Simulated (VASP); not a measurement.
# Ni (Fm-3m) in VASP: a series of runs

Ni is run at these levels: PBE; tasks: single point.

Everything below comes from runs of VASP 6.6.1. Logs are shortened: lines on timing, memory, paths and dates and some standing lists are left out, and cuts for length are marked.

## Step 1: The cell of the first run

Symmetry: Fm-3m, No. 225, cubic system. Conventional cell: a = 3.546 Å, b = 3.546 Å, c = 3.546 Å, α = 90.00°, β = 90.00°, γ = 90.00°. Ni (site symmetry m-3m) has 12 Ni at 2.51 Å within 3.3 Å.

## Step 2: Single point, PBE, collinear spin, zero start

INCAR

```
PREC = Accurate ; ENCUT = 600
EDIFF = 1E-6 ; ISMEAR = 0
SIGMA = 0.1 ; LREAL = False
LASPH = True ; NELM = 200
ALGO = Normal ; ISIF = 2
LWAVE = False ; LCHARG = True
ISPIN = 2 ; MAGMOM = 0
LORBIT = 11 ; NUPDOWN = 0.0
LMAXMIX = 4 ; GGA = PE
LELF = True ; LVHAR = True
NBANDS = 15 ; GGA_COMPAT = False
```

KPOINTS

```
Automatic mesh
0
Gamma
  11 11 11
```

POSCAR

```
Ni
1.0
    0.0000000000      1.7728000000      1.7728000000
    1.7728000000      0.0000000000      1.7728000000
    1.7728000000      1.7728000000      0.0000000000
Ni
1
Direct
    0.0000000000      0.0000000000      0.0000000000
```

Potentials or basis: VASP PAW PBE potentials, release 64 (Ni).

Command:

```sh
$ cat potpaw_PBE.64/Ni/POTCAR > POTCAR
$ mpirun -np 1 vasp_std > vasp.out
```

OUTCAR:

```text
PREC = Accurate
   ENCUT = 600
   EDIFF = 1E-6
   ISMEAR = 0
   LREAL = False
   LASPH = True
   NELM = 200
   ISIF = 2
   ISPIN = 2
   LORBIT = 11
   NUPDOWN = 0.0
   GGA = PE

 ion  position               nearest neighbor table
   1  0.000  0.000  0.000-

  LATTYP: Found a face centered cubic cell.
 ALAT       =     3.5456000000

  Lattice vectors:

 A1 = (   0.0000000000,   1.7728000000,   1.7728000000)
 A2 = (   1.7728000000,   0.0000000000,   1.7728000000)
 A3 = (   1.7728000000,   1.7728000000,   0.0000000000)

Analysis of symmetry for initial positions (statically):
=====================================================================
 Subroutine PRICEL returns:
 Original cell was already a primitive cell.

 Routine SETGRP: Setting up the symmetry group for a
 face centered cubic supercell.

 Subroutine GETGRP returns: Found 48 space group operations
 (whereof 48 operations were pure point group operations)
 out of a pool of 48 trial point group operations.

The static configuration has the point symmetry O_h .

Analysis of symmetry for dynamics (positions and initial velocities):
=====================================================================
 Subroutine PRICEL returns:
 Original cell was already a primitive cell.

 Routine SETGRP: Setting up the symmetry group for a
 face centered cubic supercell.

 Subroutine GETGRP returns: Found 48 space group operations
 (whereof 48 operations were pure point group operations)
 out of a pool of 48 trial point group operations.

The dynamic configuration has the point symmetry O_h .

Analysis of structural, dynamic, and magnetic symmetry:
=====================================================================
 Subroutine PRICEL returns:
 Original cell was already a primitive cell.

 Routine SETGRP: Setting up the symmetry group for a
 face centered cubic supercell.

 Subroutine GETGRP returns: Found 48 space group operations
 (whereof 48 operations were pure point group operations)
 out of a pool of 48 trial point group operations.

The overall configuration has the point symmetry O_h .

 Subroutine INISYM returns: Found 48 space group operations
 (whereof 48 operations are pure point group operations),
 and found     1 'primitive' translations

----------------------------------------------------------------------------------------

                                     Primitive cell

  volume of cell :      11.1432

  direct lattice vectors                    reciprocal lattice vectors
     0.000000000  1.772800000  1.772800000    -0.282039711  0.282039711  0.282039711
     1.772800000  0.000000000  1.772800000     0.282039711 -0.282039711  0.282039711
     1.772800000  1.772800000  0.000000000     0.282039711  0.282039711 -0.282039711

  length of vectors
     2.507117803  2.507117803  2.507117803     0.488507110  0.488507110  0.488507110

  position of ions in fractional coordinates (direct lattice)
     0.000000000  0.000000000  0.000000000

  ion indices of the primitive-cell ions
   primitive index   ion index
                 1           1

----------------------------------------------------------------------------------------

 KPOINTS: Automatic mesh

Automatic generation of k-mesh.
 Grid dimensions read from file:
 generate k-points for:   11   11   11

 Generating k-lattice:

  Cartesian coordinates                     Fractional coordinates (reciprocal lattice)
    -0.025639974  0.025639974  0.025639974     0.090909091  0.000000000  0.000000000
     0.025639974 -0.025639974  0.025639974     0.000000000  0.090909091  0.000000000
     0.025639974  0.025639974 -0.025639974     0.000000000  0.000000000  0.090909091

  Length of vectors
     0.044409737  0.044409737  0.044409737

  Shift w.r.t. Gamma in fractional coordinates (k-lattice)
     0.000000000  0.000000000  0.000000000

 Subroutine IBZKPT returns following result:
 ===========================================

 Found     56 irreducible k-points:

 Following reciprocal coordinates:
            Coordinates               Weight
  0.000000  0.000000  0.000000      1.000000
  0.090909  0.000000  0.000000      8.000000
  0.181818  0.000000  0.000000      8.000000
  0.272727  0.000000  0.000000      8.000000
  0.363636  0.000000  0.000000      8.000000
  0.454545  0.000000  0.000000      8.000000
[... 16 lines left out ...]
 -0.272727  0.181818  0.000000     24.000000
 -0.181818  0.181818  0.000000     12.000000
 [... further k-points ...]
   k-points           NKPTS =     56   k-points in BZ     NKDIM =     56   number of bands    NBANDS=     15
   number of dos      NEDOS =    301   number of ions     NIONS =      1
   total plane-waves  NPLWV =   8000
   dimension x,y,z NGX =    20 NGY =   20 NGZ =   20
   dimension x,y,z NGXF=    40 NGYF=   40 NGZF=   40
   ions per type =               1
   NGX,Y,Z   is equivalent  to a cutoff of  13.26, 13.26, 13.26 a.u.
   NGXF,Y,Z  is equivalent  to a cutoff of  26.52, 26.52, 26.52 a.u.
 SYSTEM =  unknown system
   PREC   = accura    normal or accurate (medium, high low for compatibility)
   ISTART =      0    job   : 0-new  1-cont  2-samecut
   ICHARG =      2    charge: 1-file 2-atom 10-const
   ISPIN  =      2    spin polarized calculation?
   LNONCOLLINEAR =      F non collinear calculations
   LSORBIT =      F    spin-orbit coupling
   LASPH  =      T    aspherical Exc in radial PAW
   ENCUT  =  600.0 eV  44.10 Ry    6.64 a.u.   5.01  5.01  5.01*2*pi/ulx,y,z
   NELM   =    200;   NELMIN=  2; NELMDL= -5     # of ELM steps
   EDIFF  = 0.1E-05   stopping-criterion for ELM
   LREAL  =      F    real-space projection
   EDIFFG = 0.1E-04   stopping-criterion for IOM
   NSW    =      0    number of steps for IOM
   IBRION =     -1    ionic relax: 0-MD 1-quasi-New 2-CG
   NFREE  =      0    steps in history (QN), initial steepest desc. (CG)
   ISIF   =      2    stress and relaxation
   ISYM   =      2    0-nonsym 1-usesym 2-fastsym
   POTIM  = 0.5000    time-step for ionic-motion
   TEBEG  =    0.0;   TEEND  =   0.0 temperature during run
   PSTRESS=    0.0 pullay stress
   NELECT =      10.0000    total number of electrons
   NUPDOWN=       0.0000    fix difference up-down
   EMIN   =  10.00;   EMAX   =-10.00  energy-range for DOS
   EFERMI =   0.00;   METHOD = LEGACY
   ISMEAR =     0;   SIGMA  =   0.10  broadening in eV -4-tet -1-fermi 0-gaus
   EFERMI_NEDOS =   21; number of points for ismear=-14 and -15
   IALGO  =     38    algorithm
   IMIX   =      4    mixing-type and parameters
     AMIX     =   0.40;   BMIX     =  1.00
     AMIX_MAG =   1.60;   BMIX_MAG =  1.00
  volume/ion in A,a.u.               =      11.14        75.20
  Fermi-wavevector in a.u.,A,eV,Ry     =   1.579083  2.984035 33.926190  2.493505
  Thomas-Fermi vector in A             =   2.679517
   LORBIT       =     11    0 simple, 1 ext, 2 COOP (PROOUT), +10 PAW based schemes
   GGA     = PE    functional components
   LHFCALC =     F    Hartree Fock is set to
   AEXX    =    0.0000 exact exchange contribution
   IVDW    =     0    specifies the selected vdW correction
   LEPSILON=     F    determine dielectric tensor
   LRPA    =     F    only Hartree local field effects (RPA)
 spin polarized calculation
 Gauss-broadening in eV      SIGMA  =   0.10
  energy-cutoff  :      600.00
  volume of cell :       11.14
 maximum number of plane-waves:       379
   NGX =  9   NGY =  9   NGZ =  9

 number of electron      10.0000008 magnetization       0.0000000

 number of electron      10.0000008 magnetization      -0.0000000

 Free energy of the ion-electron system (eV)
  ---------------------------------------------------
  ext. energy  EPLUGINS =         0.00000000
  ---------------------------------------------------
  free energy    TOTEN  =        -5.40992035 eV

  energy without entropy =       -5.38552079  energy(sigma->0) =       -5.39772057

 E-fermi :   8.8114     XC(G=0): -13.1160

 val. band max:        8.8102138146   @ k =   0.3636   0.2727   0.0909
 cond. band min:       8.8118153555   @ k =  -0.4545   0.2727   0.0000
 fundamental gap:      0.0016015409
 Fermi energy:         8.8113759524

 spin component 1

 k-point     1 :       0.0000    0.0000    0.0000
  band No.  band energies     occupation
      1       0.1782      1.00000
      2       7.0435      1.00000
      3       7.0435      1.00000
      4       7.0435      1.00000
      5       8.0999      1.00000
      6       8.0999      1.00000
      7      32.4783      0.00000
      8      36.2276      0.00000
      9      36.2276      0.00000
     10      36.2276      0.00000
     11      39.1479      0.00000
     12      39.1479      0.00000
     13      39.1479      0.00000
     14      42.0527      0.00000
     15      48.2424      0.00000

 k-point     2 :       0.0909    0.0000    0.0000
  band No.  band energies     occupation
      1       0.4946      1.00000
      2       6.9613      1.00000
      3       7.1110      1.00000
      4       7.1110      1.00000
      5       8.0729      1.00000
      6       8.0729      1.00000
      7      31.0951      0.00000
      8      33.8285      0.00000
      9      35.5777      0.00000
     10      35.5777      0.00000
     11      40.1394      0.00000
     12      40.1394      0.00000
     13      40.3314      0.00000
     14      44.7607      0.00000
     15      45.9119      0.00000
[... 365 lines left out ...]
      3       6.8365      1.00000
      4       7.5132      1.00000
      5       8.0811      1.00000
      6       9.6261      0.00000
      7      20.2332      0.00000
      8      24.2912      0.00000
      9      32.9738      0.00000
     10      33.0189      0.00000
     11      39.6289      0.00000
     12      40.5078      0.00000
     13      44.9080      0.00000
     14      47.7671      0.00000
     15      50.6403      0.00000

 k-point    24 :      -0.1818    0.1818    0.0000
  band No.  band energies     occupation
      1       3.2210      1.00000
      2       6.4386      1.00000
      3       7.1005      1.00000
      4       7.6605      1.00000
      5       7.6802      1.00000
      6       8.8661      0.21929
      7      24.1760      0.00000
      8      24.9518      0.00000
      9      34.7168      0.00000
     10      35.6633      0.00000
     11      37.7626      0.00000
     12      40.7113      0.00000
     13      41.2443      0.00000
     14      46.7529      0.00000
     15      49.9874      0.00000

 [... further k-points ...]

 spin component 2

 k-point     1 :       0.0000    0.0000    0.0000
  band No.  band energies     occupation
      1       0.1782      1.00000
      2       7.0435      1.00000
      3       7.0435      1.00000
      4       7.0435      1.00000
      5       8.0999      1.00000
      6       8.0999      1.00000
      7      32.4783      0.00000
      8      36.2276      0.00000
      9      36.2276      0.00000
     10      36.2276      0.00000
     11      39.1479      0.00000
     12      39.1479      0.00000
     13      39.1479      0.00000
     14      42.0528      0.00000
     15      48.2424      0.00000

 k-point     2 :       0.0909    0.0000    0.0000
  band No.  band energies     occupation
      1       0.4946      1.00000
      2       6.9613      1.00000
      3       7.1110      1.00000
      4       7.1110      1.00000
      5       8.0729      1.00000
      6       8.0729      1.00000
      7      31.0951      0.00000
      8      33.8285      0.00000
      9      35.5777      0.00000
     10      35.5777      0.00000
     11      40.1394      0.00000
     12      40.1394      0.00000
     13      40.3314      0.00000
     14      44.7607      0.00000
     15      45.9119      0.00000
[... 365 lines left out ...]
      3       6.8365      1.00000
      4       7.5132      1.00000
      5       8.0811      1.00000
      6       9.6261      0.00000
      7      20.2332      0.00000
      8      24.2912      0.00000
      9      32.9738      0.00000
     10      33.0189      0.00000
     11      39.6289      0.00000
     12      40.5078      0.00000
     13      44.9080      0.00000
     14      47.7671      0.00000
     15      50.6403      0.00000

 k-point    24 :      -0.1818    0.1818    0.0000
  band No.  band energies     occupation
      1       3.2210      1.00000
      2       6.4386      1.00000
      3       7.1005      1.00000
      4       7.6605      1.00000
      5       7.6802      1.00000
      6       8.8661      0.21929
      7      24.1760      0.00000
      8      24.9518      0.00000
      9      34.7168      0.00000
     10      35.6633      0.00000
     11      37.7626      0.00000
     12      40.7113      0.00000
     13      41.2443      0.00000
     14      46.7529      0.00000
     15      49.9874      0.00000

 [... further k-points ...]
[... 5 lines left out ...]
  --------------------------------------------------------------------------------------
  -------------------------------------------------------------------------------------
  Total       -0.3746764     -0.3746764     -0.3746764     -0.0000000     -0.0000000      0.0000000
  in kB      -53.8713354    -53.8713354    -53.8713354     -0.0000000     -0.0000000      0.0000000
  external PRESSURE =     -53.8713354 kB  Pullay stress =       0.0000000 kB

 VOLUME and BASIS-vectors are now :
 -----------------------------------------------------------------------------
  energy-cutoff  :      600.00
  volume of cell :       11.14
      direct lattice vectors                 reciprocal lattice vectors
     0.000000000  1.772800000  1.772800000    -0.282039711  0.282039711  0.282039711
     1.772800000  0.000000000  1.772800000     0.282039711 -0.282039711  0.282039711
     1.772800000  1.772800000  0.000000000     0.282039711  0.282039711 -0.282039711

 POSITION                                       TOTAL-FORCE (eV/Angst)
 -----------------------------------------------------------------------------------
      0.00000      0.00000      0.00000         0.000000      0.000000      0.000000
 -----------------------------------------------------------------------------------
    total drift:                                0.000000      0.000000      0.000000

  FREE ENERGIE OF THE ION-ELECTRON SYSTEM (eV)
  ---------------------------------------------------
  free  energy   TOTEN  =        -5.4099203531 eV

  energy  without entropy=       -5.3855207935  energy(sigma->0) =       -5.39772057

 total charge

# of ion       s       p       d       tot
------------------------------------------
    1        0.485   0.475   8.309   9.269

 magnetization (x)

# of ion       s       p       d       tot
------------------------------------------
    1        0.000  -0.000   0.000   0.000
```

Run time: 29 s. Hardware: 1 thread of Intel Xeon 8481C, shared host; peak memory 0.14 GiB.

What came out:

* Free energy: -5.4099 eV
* Pressure: -5.4 GPa
* Net moment: 0.00 μB per cell
* Valence electrons inside the program's atomic spheres: Ni 9.27

Caveat: the cell stands under tension; the total moment is fixed, so each spin has its own Fermi level.

[end of part 1 of 2]
